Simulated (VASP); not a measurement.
## Al: relaxation of shape and atoms at fixed volume with PBEsol

Al:

```
CELL_PARAMETERS angstrom
2.40389 0.00000 0.00000
-1.20194 2.08183 0.00000
0.00000 0.00000 3.91067
ATOMIC_POSITIONS crystal
Al 0.33333 0.66667 0.25000
Al 0.66667 0.33333 0.75000
```

This isn't the form of Al at room conditions, which is fcc.

```json
{
  "Program": "VASP 6.6.1",
  "Task": "relaxation of shape and atoms at fixed volume",
  "Functional": "PBEsol",
  "Potentials or basis": "VASP PAW PBE potentials, release 64 (Al)",
  "Cutoff": "500 eV",
  "k mesh": "17 × 17 × 9",
  "Occupations": "fermi-dirac, width 0.05 eV",
  "Spin": "no spin polarisation",
  "Dipole correction": "no",
  "Further INCAR settings": "ALGO = Normal; EDIFF = 1e-07; IBRION = 2; EDIFFG = -0.005; NSW = 50; ISIF = 4"
}
```

```json
{
  "Energy gained by relaxing": "0.1 meV/atom",
  "Ionic steps": "3",
  "Pressure after relaxing": "118.5 GPa",
  "Band gap on the k mesh": "zero (bands 3 and 4 overlap by 7.67 eV)"
}
```

Step by step:
```csv
step,energy change (eV),largest force (eV/Å),pressure (GPa),volume (Å³)
1,0.0000,0.0000,118.43,19.57
2,-0.0002,0.0000,118.47,19.57
3,-0.0002,0.0000,118.46,19.57
```

Final structure:
```cif
data_structure
_symmetry_space_group_name_H-M 'P 1'
_symmetry_Int_Tables_number 1
_cell_length_a 2.4011
_cell_length_b 2.4011
_cell_length_c 3.9197
_cell_angle_alpha 90.000
_cell_angle_beta 90.000
_cell_angle_gamma 120.000
_cell_volume 19.57
loop_
_atom_site_label
_atom_site_type_symbol
_atom_site_fract_x
_atom_site_fract_y
_atom_site_fract_z
_atom_site_occupancy
Al1 Al 0.33333 0.66667 0.25000 1
Al2 Al 0.66667 0.33333 0.75000 1
```

Levels at points of the mesh, in eV from the Fermi level:
| k point | band 1 | band 2 | band 3 | band 4 | band 5 | band 6 | band 7 |
| --- | --- | --- | --- | --- | --- | --- | --- |
| (0.00, 0.00, 0.00) | -15.16 | -6.76 | -5.19 | 14.09 | 14.09 | 15.13 | 15.38 |

Run time: 24 s on 1 thread of Intel Xeon 8481C (shared host), peak memory 0.13 GiB.

Caveat: the PAW data sets were made with another functional, which shifts forces and pressure a little.
